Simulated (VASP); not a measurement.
# EuS (Fm-3m) in VASP: single point with PBE

Aim: the single point of EuS with PBE.

Program: VASP 6.6.1. These are calculated values, not measurements. Logs are shortened: lines on timing, memory, paths and dates and some standing lists are left out, and cuts for length are marked.

## (1) The cell of the first run

The structure is cubic, space group Fm-3m (No. 225). Conventional cell: a = 5.957 Å, b = 5.957 Å, c = 5.957 Å, α = 90.00°, β = 90.00°, γ = 90.00°. Eu (site symmetry m-3m) has 6 S at 2.98 Å within 3.9 Å. S (site symmetry m-3m) has 6 Eu at 2.98 Å within 3.9 Å.

## (2) Single point, PBE, collinear spin, antiferromagnetic start

Input file INCAR:

```
SYSTEM = EuS
PREC = Accurate ; ENCUT = 600
EDIFF = 1E-6 ; ISMEAR = -1
SIGMA = 0.05 ; LREAL = .FALSE.
LASPH = .TRUE. ; NELM = 200
ALGO = Normal ; ISIF = 2
LWAVE = .FALSE. ; LCHARG = .FALSE.
ISPIN = 2 ; MAGMOM = 7 -7 0 0
LORBIT = 11 ; LMAXMIX = 6
GGA = PE ; ISYM = 0
NBANDS = 35 ; GGA_COMPAT = .FALSE.
```

Input file KPOINTS:

```
Automatic mesh
0
G
  4 6 5
  0 0 0
```

Input file POSCAR:

```
EuS
1.0
   -2.9785000000     -5.9570000000     -2.9785000000
   -2.9785000000      0.0000000000     -2.9785000000
    2.9785000000      0.0000000000     -2.9785000000
Eu S
2 2
Direct
    0.0000000000      0.0000000000      0.0000000000
    0.5000000000      0.0000000000      0.5000000000
    0.0000000000      0.5000000000      0.5000000000
    0.5000000000      0.5000000000      0.0000000000
```

Potentials or basis: VASP PAW PBE potentials, release 64 (Eu, S).

Run with:

```
$ cat potpaw_PBE.64/Eu/POTCAR potpaw_PBE.64/S/POTCAR > POTCAR
$ mpirun -np 1 vasp_std > vasp.out
```

OUTCAR:

```text
SYSTEM = EuS
   PREC = Accurate
   ENCUT = 600
   EDIFF = 1E-6
   ISMEAR = -1
   LREAL = .FALSE.
   LASPH = .TRUE.
   NELM = 200
   ISIF = 2
   ISPIN = 2
   LORBIT = 11
   GGA = PE
   ISYM = 0

 ion  position               nearest neighbor table
   1  0.000  0.000  0.000-   3 2.98   3 2.98   3 2.98   4 2.98   3 2.98   4 2.98
   2  0.500  0.000  0.500-   4 2.98   4 2.98   3 2.98   4 2.98   4 2.98   3 2.98
   3  0.000  0.500  0.500-   1 2.98   1 2.98   1 2.98   2 2.98   1 2.98   2 2.98
   4  0.500  0.500  0.000-   2 2.98   2 2.98   1 2.98   2 2.98   2 2.98   1 2.98

IMPORTANT INFORMATION: All symmetrisations will be switched off!
NOSYMM: (Re-)initialisation of all symmetry stuff for point group C_1.

----------------------------------------------------------------------------------------

                                     Primitive cell

  volume of cell :     105.6946

  direct lattice vectors                    reciprocal lattice vectors
    -2.978500000 -5.957000000 -2.978500000     0.000000000 -0.167869733  0.000000000
    -2.978500000  0.000000000 -2.978500000    -0.167869733  0.167869733 -0.167869733
     2.978500000  0.000000000 -2.978500000     0.167869733  0.000000000 -0.167869733

  length of vectors
     7.295805199  4.212235096  4.212235096     0.167869733  0.290758907  0.237403653

  position of ions in fractional coordinates (direct lattice)
     0.000000000  0.000000000  0.000000000
     0.500000000  0.000000000  0.500000000
     0.000000000  0.500000000  0.500000000
     0.500000000  0.500000000  0.000000000

  ion indices of the primitive-cell ions
   primitive index   ion index
                 1           1
                 2           2
                 3           3
                 4           4

----------------------------------------------------------------------------------------

 KPOINTS: Automatic mesh

Automatic generation of k-mesh.
 Grid dimensions read from file:
 generate k-points for:    4    6    5

 Generating k-lattice:

  Cartesian coordinates                     Fractional coordinates (reciprocal lattice)
     0.000000000 -0.041967433  0.000000000     0.250000000  0.000000000  0.000000000
    -0.027978289  0.027978289 -0.027978289     0.000000000  0.166666667  0.000000000
     0.033573947  0.000000000 -0.033573947     0.000000000  0.000000000  0.200000000

  Length of vectors
     0.041967433  0.048459818  0.047480731

  Shift w.r.t. Gamma in fractional coordinates (k-lattice)
     0.000000000  0.000000000  0.000000000

 -----------------------------------------------------------------------------
|                                                                             |
|           W    W    AA    RRRRR   N    N  II  N    N   GGGG   !!!           |
|           W    W   A  A   R    R  NN   N  II  NN   N  G    G  !!!           |
|           W    W  A    A  R    R  N N  N  II  N N  N  G       !!!           |
|           W WW W  AAAAAA  RRRRR   N  N N  II  N  N N  G  GGG   !            |
|           WW  WW  A    A  R   R   N   NN  II  N   NN  G    G                |
|           W    W  A    A  R    R  N    N  II  N    N   GGGG   !!!           |
|                                                                             |
|     Your reciprocal lattice and k-lattice belong to different lattice       |
|     classes:                                                                |
|                                                                             |
|        The reciprocal lattice is simple tetragonal,                         |
|        whereas your k-lattice is base centered orthorhombic.                |
|                                                                             |
|     Results are often still useful ...                                      |
|                                                                             |
 -----------------------------------------------------------------------------

 WARNING: IBZKPT: internal override: KBLOWUP is changed to .FALSE.
      ... skipping the blow-up phase ...

 Subroutine IBZKPT returns following result:
 ===========================================

 Found     62 irreducible k-points:

 Following reciprocal coordinates:
            Coordinates               Weight
  0.000000  0.000000  0.000000      1.000000
  0.250000  0.000000  0.000000      2.000000
  0.500000  0.000000  0.000000      1.000000
  0.000000  0.166667  0.000000      2.000000
  0.250000  0.166667  0.000000      2.000000
  0.500000  0.166667  0.000000      2.000000
[... 16 lines left out ...]
 -0.000000  0.333333  0.200000      2.000000
  0.250000  0.333333  0.200000      2.000000
 [... further k-points ...]
   k-points           NKPTS =     62   k-points in BZ     NKDIM =     62   number of bands    NBANDS=     35
   number of dos      NEDOS =    301   number of ions     NIONS =      4
   total plane-waves  NPLWV =  77760
   dimension x,y,z NGX =    60 NGY =   36 NGZ =   36
   dimension x,y,z NGXF=   120 NGYF=   72 NGZF=   72
   ions per type =               2   2
   NGX,Y,Z   is equivalent  to a cutoff of  13.67, 14.21, 14.21 a.u.
   NGXF,Y,Z  is equivalent  to a cutoff of  27.34, 28.42, 28.42 a.u.
 SYSTEM =  EuS
   PREC   = accura    normal or accurate (medium, high low for compatibility)
   ISTART =      0    job   : 0-new  1-cont  2-samecut
   ICHARG =      2    charge: 1-file 2-atom 10-const
   ISPIN  =      2    spin polarized calculation?
   LNONCOLLINEAR =      F non collinear calculations
   LSORBIT =      F    spin-orbit coupling
   LASPH  =      T    aspherical Exc in radial PAW
   ENCUT  =  600.0 eV  44.10 Ry    6.64 a.u.  14.57  8.41  8.41*2*pi/ulx,y,z
   NELM   =    200;   NELMIN=  2; NELMDL= -5     # of ELM steps
   EDIFF  = 0.1E-05   stopping-criterion for ELM
   LREAL  =      F    real-space projection
   EDIFFG = 0.1E-04   stopping-criterion for IOM
   NSW    =      0    number of steps for IOM
   IBRION =     -1    ionic relax: 0-MD 1-quasi-New 2-CG
   NFREE  =      0    steps in history (QN), initial steepest desc. (CG)
   ISIF   =      2    stress and relaxation
   ISYM   =      0    0-nonsym 1-usesym 2-fastsym
   POTIM  = 0.5000    time-step for ionic-motion
   TEBEG  =    0.0;   TEEND  =   0.0 temperature during run
   PSTRESS=    0.0 pullay stress
   NELECT =      46.0000    total number of electrons
   NUPDOWN=      -1.0000    fix difference up-down
   EMIN   =  10.00;   EMAX   =-10.00  energy-range for DOS
   EFERMI =   0.00;   METHOD = LEGACY
   ISMEAR =    -1;   SIGMA  =   0.05  broadening in eV -4-tet -1-fermi 0-gaus
   EFERMI_NEDOS =   21; number of points for ismear=-14 and -15
   IALGO  =     38    algorithm
   IMIX   =      4    mixing-type and parameters
     AMIX     =   0.40;   BMIX     =  1.00
     AMIX_MAG =   1.60;   BMIX_MAG =  1.00
  volume/ion in A,a.u.               =      26.42       178.32
  Fermi-wavevector in a.u.,A,eV,Ry     =   1.240633  2.344456 20.941667  1.539169
  Thomas-Fermi vector in A             =   2.375065
   LORBIT       =     11    0 simple, 1 ext, 2 COOP (PROOUT), +10 PAW based schemes
   GGA     = PE    functional components
   LHFCALC =     F    Hartree Fock is set to
   AEXX    =    0.0000 exact exchange contribution
   IVDW    =     0    specifies the selected vdW correction
   LEPSILON=     F    determine dielectric tensor
   LRPA    =     F    only Hartree local field effects (RPA)
 spin polarized calculation
  energy-cutoff  :      600.00
  volume of cell :      105.69
 maximum number of plane-waves:      3563
 NGX is ok and might be reduce to    60

 number of electron      45.9999994 magnetization      -0.0005672

 number of electron      45.9999994 magnetization       0.0004281

 Free energy of the ion-electron system (eV)
  ---------------------------------------------------
  ext. energy  EPLUGINS =         0.00000000
  ---------------------------------------------------
  free energy    TOTEN  =       -39.76083334 eV

  energy without entropy =      -39.72558287  energy(sigma->0) =      -39.74320810

 E-fermi :   4.2606     XC(G=0):  -9.6426

 val. band max:        4.2402871286   @ k =   0.0000   0.0000   0.0000
 cond. band min:       4.2911925779   @ k =   0.2500   0.3333   0.4000
 fundamental gap:      0.0509054493
 Fermi energy:         4.2606147242

 spin component 1

 k-point     1 :       0.0000    0.0000    0.0000
  band No.  band energies     occupation
      1     -37.2081      1.00000
      2     -34.1419      1.00000
      3     -16.0384      1.00000
      4     -15.9746      1.00000
      5     -15.9736      1.00000
      6     -13.8474      1.00000
[... 27 lines left out ...]
     34       8.7757      0.00000
     35       8.8210      0.00000
[... 843 lines left out ...]
      5     -16.0089      1.00000
      6     -13.9540      1.00000
[... 27 lines left out ...]
     34       8.8081      0.00000
     35       8.8439      0.00000

 [... further k-points ...]

 spin component 2

 k-point     1 :       0.0000    0.0000    0.0000
  band No.  band energies     occupation
      1     -37.2080      1.00000
      2     -34.1420      1.00000
      3     -16.0384      1.00000
      4     -15.9746      1.00000
      5     -15.9736      1.00000
      6     -13.8474      1.00000
[... 27 lines left out ...]
     34       8.7541      0.00000
     35       8.8080      0.00000
[... 843 lines left out ...]
      5     -16.0089      1.00000
      6     -13.9540      1.00000
[... 27 lines left out ...]
     34       8.8038      0.00000
     35       8.8521      0.00000

 [... further k-points ...]

------------------------ aborting loop because EDIFF is reached ----------------------------------------

  FORCE on cell =-STRESS in cart. coord.  units (eV):
  Direction    XX          YY          ZZ          XY          YZ          ZX
  --------------------------------------------------------------------------------------
  -------------------------------------------------------------------------------------
  Total       -1.8606680     -1.6604886     -1.8606469      0.0060993      0.0061472     -0.0058784
  in kB      -28.2050367    -25.1706061    -28.2047168      0.0924573      0.0931819     -0.0891083
  external PRESSURE =     -27.1934532 kB  Pullay stress =       0.0000000 kB

 VOLUME and BASIS-vectors are now :
 -----------------------------------------------------------------------------
  energy-cutoff  :      600.00
  volume of cell :      105.69
      direct lattice vectors                 reciprocal lattice vectors
    -2.978500000 -5.957000000 -2.978500000     0.000000000 -0.167869733  0.000000000
    -2.978500000  0.000000000 -2.978500000    -0.167869733  0.167869733 -0.167869733
     2.978500000  0.000000000 -2.978500000     0.167869733  0.000000000 -0.167869733

 POSITION                                       TOTAL-FORCE (eV/Angst)
 -----------------------------------------------------------------------------------
      0.00000      0.00000      0.00000         0.000005      0.000003     -0.000013
      0.00000     -2.97850     -2.97850        -0.000004      0.000018      0.000018
      0.00000      0.00000     -2.97850        -0.000001     -0.000006      0.000007
     -2.97850     -2.97850     -2.97850        -0.000000     -0.000015     -0.000012
 -----------------------------------------------------------------------------------
    total drift:                                0.000018      0.000009      0.000033

  FREE ENERGIE OF THE ION-ELECTRON SYSTEM (eV)
  ---------------------------------------------------
  free  energy   TOTEN  =       -39.7608333367 eV

  energy  without entropy=      -39.7255828701  energy(sigma->0) =      -39.74320810

 total charge

# of ion       s       p       d       f       tot
--------------------------------------------------
    1        2.027   5.757   0.302   6.654  14.740
    2        2.027   5.757   0.302   6.653  14.740
    3        1.316   2.429   0.000   0.000   3.745
    4        1.316   2.429   0.000   0.000   3.745
--------------------------------------------------
tot          6.686  16.372   0.604  13.307  36.970

 magnetization (x)

# of ion       s       p       d       f       tot
--------------------------------------------------
    1       -0.015  -0.115   0.056   6.622   6.548
    2        0.015   0.115  -0.056  -6.621  -6.547
    3       -0.002  -0.023   0.000   0.000  -0.026
    4        0.002   0.023   0.000   0.000   0.026
--------------------------------------------------
tot         -0.000  -0.000  -0.000   0.000   0.000
```

It took 35 min on 1 thread of Oxide Virtual Turin-like, shared host; peak memory 0.6 GiB.

Results:

```yaml
Free_energy: -39.7608 eV
Pressure: -2.7 GPa
Band_gap_on_the_k_mesh: zero (filled and empty bands overlap)
Net_moment: 0.00 μB per cell
Site_moments: Eu +6.55, -6.55; S -0.03, +0.03 μB
Valence_electrons_inside_the_program's_atomic_spheres: Eu 14.74; S 3.75
```

Caveat: the antiferromagnetic order is the one typed at the start, and another may lie lower; spin-orbit coupling is left out, which moves the levels of the heavy elements; semilocal functionals describe open f shells poorly, which spoils levels, moments and volumes. With open d or f shells a metallic result of PBE can be an artefact of self-interaction; +U or a hybrid may open a gap.

The gap in the log of VASP goes by the Fermi energy; the results here count the filled bands.